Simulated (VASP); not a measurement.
Write the native input for VASP 6.6.1 that does the following.

```yaml
Task: G0W0 quasiparticle levels
Functional: PBEsol
Potentials_or_basis: VASP PAW PBE potentials, release 64 (P_GW, Al_GW, Sb_d_GW)
Cutoff: 500 eV
k_mesh: 4 × 4 × 4
Occupations: gaussian, width 0.01 eV
Spin: no spin polarisation
Dipole_correction: no
GW_scheme: G0W0
GW_iterations: 1
Cutoff_of_the_response_function: 60
Frequency_points: 48
Empty_bands: 30
Further_INCAR_settings: ALGO = EVGW0; EDIFF = 1e-08; NBANDS = 43
```

Crystal: Al2SbP.

```xyz
4
Lattice="4.1138 0.0000 0.0000 0.0000 4.1138 0.0000 0.0000 0.0000 5.8326" Properties=species:S:1:pos:R:3 pbc="T T T"
P     0.0000    0.0000    0.0000
Al    0.0000    2.0569    4.5354
Al    2.0569    0.0000    1.2972
Sb    2.0569    2.0569    2.9163
```

One way to write it, as run:

POSCAR

```
Al2SbP
1.0
    4.1137897787      0.0000000000      0.0000000000
    0.0000000000      4.1137897787      0.0000000000
    0.0000000000      0.0000000000      5.8326218013
P Al Sb
1 2 1
Direct
    0.0000000000      0.0000000000      0.0000000000
    0.0000000000      0.5000000000      0.7775894587
    0.5000000000      0.0000000000      0.2224105413
    0.5000000000      0.5000000000      0.5000000000
```

INCAR.step1

```
PREC     = Accurate       # precision mode
ENCUT    = 500            # plane-wave cutoff, eV
EDIFF    = 1E-8           # SCF threshold, eV
ISMEAR   = 0              # smearing method
SIGMA    = 0.01           # smearing width, eV
LREAL    = F              # projectors in reciprocal space
LASPH    = T              # aspherical terms in the spheres
NELM     = 100            # most SCF steps
ALGO     = Normal         # electronic algorithm
LWAVE    = T              # write WAVECAR
LCHARG   = F              # write CHGCAR
GGA      = PS             # functional
```

INCAR.step2

```
PREC     = Accurate       # precision mode
ENCUT    = 500            # plane-wave cutoff, eV
EDIFF    = 1E-8           # SCF threshold, eV
ISMEAR   = 0              # smearing method
SIGMA    = 0.01           # smearing width, eV
LREAL    = F              # projectors in reciprocal space
LASPH    = T              # aspherical terms in the spheres
NELM     = 1              # most SCF steps
ALGO     = Exact          # electronic algorithm
LWAVE    = T              # write WAVECAR
LCHARG   = F              # write CHGCAR
GGA      = PS             # functional
NBANDS   = 43             # bands
LOPTICS  = T              # frequency-dependent dielectric function
ISTART   = 1
```

INCAR.step3

```
PREC     = Accurate       # precision mode
ENCUT    = 500            # plane-wave cutoff, eV
EDIFF    = 1E-8           # SCF threshold, eV
ISMEAR   = 0              # smearing method
SIGMA    = 0.01           # smearing width, eV
LREAL    = F              # projectors in reciprocal space
LASPH    = T              # aspherical terms in the spheres
ALGO     = EVGW0          # electronic algorithm
LWAVE    = F              # write WAVECAR
LCHARG   = F              # write CHGCAR
GGA      = PS             # functional
NELMGW   = 1            
NBANDS   = 43             # bands
ENCUTGW  = 60.0           # cutoff of the response function
NOMEGA   = 48             # frequency points
PRECFOCK = Fast         
ISTART   = 1            
NBANDSGW = 21
```

KPOINTS

```
Automatic mesh
0
Gamma
  4 4 4
```

Potentials or basis: VASP PAW PBE potentials, release 64 (P_GW, Al_GW, Sb_d_GW).

Command:

```console
$ cat potpaw_PBE.64/P_GW/POTCAR potpaw_PBE.64/Al_GW/POTCAR potpaw_PBE.64/Sb_d_GW/POTCAR > POTCAR
$ cp INCAR.step1 INCAR
$ mpirun -np 1 vasp_std > vasp.out
$ cp INCAR.step2 INCAR
$ mpirun -np 1 vasp_std > vasp.out
$ cp INCAR.step3 INCAR
$ mpirun -np 1 vasp_std > vasp.out
```

Results of the run:

```
Quasiparticle gap                                   : 0.96 eV
Least direct quasiparticle gap                      : 0.96 eV
Band gap of the starting levels on the mesh         : 0.56 eV
Least direct gap of the starting levels on the mesh : 0.56 eV
```

Caveat: the k points lie up to 0.38 Å⁻¹ apart; bands, screening cutoff and mesh are small and nothing is extrapolated, so the quasiparticle values aren't converged; spin-orbit coupling is left out, which moves the levels of the heavy elements.

Run time: 34 min on 1 thread of Intel Xeon 8259CL (shared host), peak memory 2.5 GiB.
